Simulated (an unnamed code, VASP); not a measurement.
## One calculation of ZnHgO2, two programs

The input POSCAR:

```
ZnHgO2
1.0
    3.3593264622      0.0000000000      0.0000000000
    0.0000000000      3.3593264622      0.0000000000
    0.0000000000      0.0000000000      5.2444904489
Zn O Hg
1 2 1
Direct
    0.0000000000      0.0000000000      0.0000000000
    0.0000000000      0.5000000000      0.2034319238
    0.5000000000      0.0000000000      0.7965680762
    0.5000000000      0.5000000000      0.5000000000
```

The input INCAR.step1:

```
ALGO = Normal
EDIFF = 1E-5
ENCUT = 660
GGA = PE
GGA_COMPAT = False
ISMEAR = -1
LASPH = True
LCHARG = False
LREAL = False
LWAVE = True
NBANDS = 30
NELM = 120
PREC = Accurate
SIGMA = 0.02
```

The input INCAR.step2:

```
ALGO = Normal
EDIFF = 1E-6
ENCUT = 660
GGA_COMPAT = False
ISIF = 2
ISMEAR = -1
ISTART = 1
LASPH = True
LCHARG = False
LMIXTAU = True
LREAL = False
LWAVE = False
METAGGA = R2SCAN
NBANDS = 30
NELM = 120
PREC = Accurate
SIGMA = 0.02
```

File KPOINTS:

```
k-points
0
Gamma
  6 6 4
```

Input for the unnamed code:

```yaml
crystal:
  lattice:
    - [3.3593264622, 0.0, 0.0]
    - [0.0, 3.3593264622, 0.0]
    - [0.0, 0.0, 5.2444904489]
  atoms:
    - { symbol: Zn, position: [0.0, 0.0, 0.0] }
    - { symbol: O, position: [0.0, 0.5, 0.2034319238] }
    - { symbol: Hg, position: [0.5, 0.5, 0.5] }
    - { symbol: O, position: [0.5, 0.0, 0.7965680762] }
kpoints:
  mp_grid: { grid: [6, 6, 4] }
hamiltonian:
  xc: r2scan
scf:
  occupations: { method: fermi_dirac, width: 0.02 }
  n_extra_bands: 5
output:
  forces: true
  stress: true
  eigenvalues: true
```

Alike in both runs: task single point; functional r2SCAN; k mesh 6 × 6 × 4; occupations fermi-dirac, width 0.02 eV; no spin polarisation.

|  | VASP | unnamed code |
| --- | --- | --- |
| version | VASP 6.6.1 | unnamed code |
| potentials or method | VASP PAW PBE potentials, release 64 (Zn, O, Hg_sv_GW) | plane waves, PAW |
| plane-wave cutoff (eV) | 660 | 500 |
| valence electrons in the cell | 44 | 44 |

|  | VASP | unnamed code | unnamed code less VASP |
| --- | --- | --- | --- |
| pressure (GPa) | -3.3 | -3.4 | -0.05 |
| rms of the force components (eV/Å) | 0.029 | 0.006 | -0.0231 |

VASP's potentials were made for PBE, not for r2SCAN.

Spin-orbit coupling is off throughout.

Time and hardware:

- unnamed code: 7.1 s of wall time on 2 threads of an Arm Neoverse V1, started by `dft run input.yaml --threads 2 --pin off --max-ram 2764MiB --backend cpu --events-out ev --progress --plain --runs-dir out`.

Each run was timed once on a host shared with other jobs, which can slow it. A time includes anything else that the run computed. The unnamed code was a development build.
